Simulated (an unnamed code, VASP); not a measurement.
**One calculation of Fe, two programs**

```
Fe
1.0
     0.00000    1.94174    1.96511
     1.49844    0.00000    1.96511
     1.49844    1.94174    0.00000
Fe
1
Direct
  0.00000 0.00000 0.00000
```

Alike in both runs: task single point; functional PBE; k mesh 13 × 13 × 13; occupations fermi-dirac, width 0.05 eV; non-collinear spin, spin-orbit coupling.

|  | VASP | unnamed code |
| --- | --- | --- |
| version | VASP 6.6.1 | unnamed code |
| potentials or method | VASP PAW PBE potentials, release 64 (Fe) | PAW with the unnamed code's default frozen-core files, fully relativistic files with spin-orbit coupling |
| plane-wave cutoff (eV) | 600 | 420 |
| valence electrons in the cell | 8 | 16 |

The unnamed code gave:

| Item | Value |
| --- | --- |
| net moment per atom (μB) | 2.17 |

Task: Which values does VASP return?

Result: net moment per atom (μB): 2.20.

VASP's potentials hold 8 valence electrons a cell and the unnamed code's 16, so a difference there can come from the potentials and not from the codes.

Time and hardware:

- unnamed code: 34 s of wall time on 2 threads of an Arm Neoverse N1, started by `dft run input.yaml --threads 2 --pin off --max-ram 4096MiB --backend cpu --events-out ev --progress --plain --runs-dir out`.

Each time is that of a single run on a host shared with other jobs, which can slow it. A run may also have computed things that aren't shown. The unnamed code was a development build.
